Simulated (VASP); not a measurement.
Wanted: the native input for a VASP 6.6.1 run.

- Task: single point
- Functional: PBEsol
- Potentials or basis: VASP PAW PBE potentials, release 64 (In_d, Al, N)
- Cutoff: 520 eV
- k mesh: 8 × 6 × 6
- Occupations: gaussian, width 0.02 eV
- Spin: no spin polarisation
- Dipole correction: no
- Further INCAR settings: ALGO = Normal; EDIFF = 1e-06; NBANDS = 31

The structure of Al3InN4 lies in POSCAR:

```
Al3InN4
1.0
    1.5997616852      2.7708685187      0.0000000000
   -0.0124695271      0.0071992848      5.1933735343
    4.8406562112     -2.7947541666     -0.0155794241
In Al N
1 3 4
Direct
    0.5000000000      0.0020655926      0.8367920791
    0.0000000000     -0.0018570956      0.3332069150
    0.5000000000      0.5001274506      0.1734589755
    1.0000000000      0.5031598584      0.6592948860
    0.5000000000      0.4165645744      0.8352513959
    0.0000000000      0.3706176806      0.3316409029
    0.5000000000      0.8682958939      0.1938472586
    1.0000000000      0.8610260450      0.6365075871
```

One way to write it, as run:

INCAR

```
SYSTEM = Al3InN4
PREC = Accurate
ENCUT = 520
EDIFF = 1E-6
ISMEAR = 0
SIGMA = 0.02
LREAL = .FALSE.
LASPH = .TRUE.
NELM = 100
ALGO = Normal
ISIF = 2
LWAVE = .FALSE.
LCHARG = .FALSE.
GGA = PS
NBANDS = 31
```

KPOINTS

```
Automatic mesh
0
G
  8 6 6
  0 0 0
```

Potentials or basis: VASP PAW PBE potentials, release 64 (In_d, Al, N).

Launch:

```console
$ cat potpaw_PBE.64/In_d/POTCAR potpaw_PBE.64/Al/POTCAR potpaw_PBE.64/N/POTCAR > POTCAR
$ mpirun -np 1 vasp_std > vasp.out
```

Results of the run:

- Pressure: 0.0 GPa
- Largest force: 0.013 eV/Å
- Band gap on the k mesh: 2.08 eV

Caveat: the PAW data sets were made with another functional, which shifts forces and pressure a little; spin-orbit coupling is left out, which moves the levels of the heavy elements.

It took 100 s on 1 thread of Intel(R) Xeon(R) 6975P-C (Granite Rapids), on a shared host, peak memory 0.36 GiB.
